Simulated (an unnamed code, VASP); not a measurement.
One calculation of H2CO2, two programs

```xyz
5
Lattice="12.6897 0.0000 0.0000 0.0000 13.1897 0.0000 0.0000 0.0000 13.6897" Properties=species:S:1:pos:R:3 pbc="T T T"
O     6.7958    6.5802    5.9637
O     6.3282    5.4001    7.8129
C     6.2867    6.4408    7.2169
H     6.6593    7.4981    5.6657
H     5.8381    7.3767    7.6191
```

Alike in both runs: task single point; functional PBE; dispersion D3(BJ); k mesh 1 × 1 × 1; occupations gaussian, width 0.005 eV; no spin polarisation.

|  | VASP | unnamed code |
| --- | --- | --- |
| version | VASP 6.6.1 | unnamed code |
| potentials or method | VASP PAW PBE potentials, release 64 (O, C, H) | scalar-relativistic, plane waves, PAW |
| plane-wave cutoff (eV) | 520 | 550 |
| valence electrons in the cell | 18 | 18 |

The unnamed code gave:

```
rms of the force components (eV/Å) : 0.007
```

**Question.** Which values does VASP return?

**Answer.** rms of the force components (eV/Å): 0.182.

One of these differences is far larger than is usual between the two programs; its cause wasn't traced.

Noted on VASP's run: the standard files for N, O and F lose accuracy on very short bonds.

Run times:

- unnamed code: 2.4 s of wall time on 1 NVIDIA H100 GPU, with 2 threads of an AMD EPYC 7R13 (Zen 3).

Each run was timed once on a host shared with other jobs, which can slow it. A run may also have computed things that aren't shown. The unnamed code was a development build.
